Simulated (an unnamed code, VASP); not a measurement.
LiH: VASP beside the unnamed code

Contents of INCAR:

```
SYSTEM = LiH
ALGO = Normal
EDIFF = 1E-7
EDIFFG = -0.01
ENCUT = 520
GGA = RE
IBRION = 2
ISIF = 2
ISMEAR = -1
LASPH = .TRUE.
LCHARG = .FALSE.
LREAL = .FALSE.
LWAVE = .FALSE.
NELM = 80
NSW = 50
PREC = Accurate
SIGMA = 0.2585199978643553
```

KPOINTS

```
k-points
0
G
  6 6 6
  0 0 0
```

POSCAR

```
LiH
1.0
    0.0000000000      2.0086193919      2.0086193919
    2.0086193919      0.0000000000      2.0086193919
    2.0086193919      2.0086193919      0.0000000000
Li H
1 1
Direct
    0.0000000000      0.0000000000      0.0000000000
    0.5000000000      0.5000000000      0.5000000000
```

Input for the unnamed code:

```yaml
crystal:
  lattice:
    - [0.0, 2.0086193919, 2.0086193919]
    - [2.0086193919, 0.0, 2.0086193919]
    - [2.0086193919, 2.0086193919, 0.0]
  atoms:
    - { symbol: Li, position: [0.0, 0.0, 0.0] }
    - { symbol: H, position: [0.5, 0.5, 0.5] }
basis:
  ecutwfc: "39 Ry"
  precision: f64
kpoints:
  mp_grid: { grid: [6, 6, 6] }
hamiltonian:
  xc: revpbe
scf:
  occupations: { method: fermi_dirac, width: "3000 K" }
  mixing: { algorithm: msr1 }
  max_iter: 80
  convergence: { dr2_threshold: "1e-4 eV" }
output:
  forces: true
  stress: true
  eigenvalues: true
relax:
  adjacent_minimum: "off"
  f_tol: 0.01
  max_steps: 30
```

Alike in both runs: task relaxation of the atoms; functional revPBE; k mesh 6 × 6 × 6; no spin polarisation.

|  | VASP | unnamed code |
| --- | --- | --- |
| version | VASP 6.6.1 | unnamed code |
| potentials or method | VASP PAW PBE potentials, release 64 (Li_sv, H) | scalar-relativistic, plane waves, PAW |
| plane-wave cutoff (eV) | 520 | 531 |
| occupations | fermi-dirac, width 0.25852 eV | fermi-dirac |
| valence electrons in the cell | 4 | 4 |

```csv
,VASP,unnamed code,unnamed code less VASP
"gap on the k mesh at the Fermi level, each at its own relaxed structure (eV)",3.12,3.13,+0.004
```

VASP's potentials were made for PBE, not for revPBE. The unnamed code's warnings: force scf threshold loose, stress scf threshold loose.

The k mesh is coarse, so the values compare programs but aren't converged. Noted on VASP's run: the cutoff is under 1.25 times that of the potentials, so the pressure is a little rough; the relaxation stopped at its first step, so nothing moved.

Run times:

|  | VASP | unnamed code |
| --- | --- | --- |
| wall time | not given | 0.69 s |
| run on | 1 core | 1 thread |
| processor | Intel Xeon Platinum 8259CL (Skylake/Cascade Lake) | not recorded |
| launch command | `mpirun -np 1 vasp_std > vasp.out` | `dft run input.yaml --threads 1 --pin off --max-ram 1331MiB --backend cpu --events-out ev --progress --plain --runs-dir out` |

Each run was timed once on a host shared with other jobs, which can slow it. The unnamed code's time covers its whole relaxation. The unnamed code was a development build. These times show the scale of the cost.
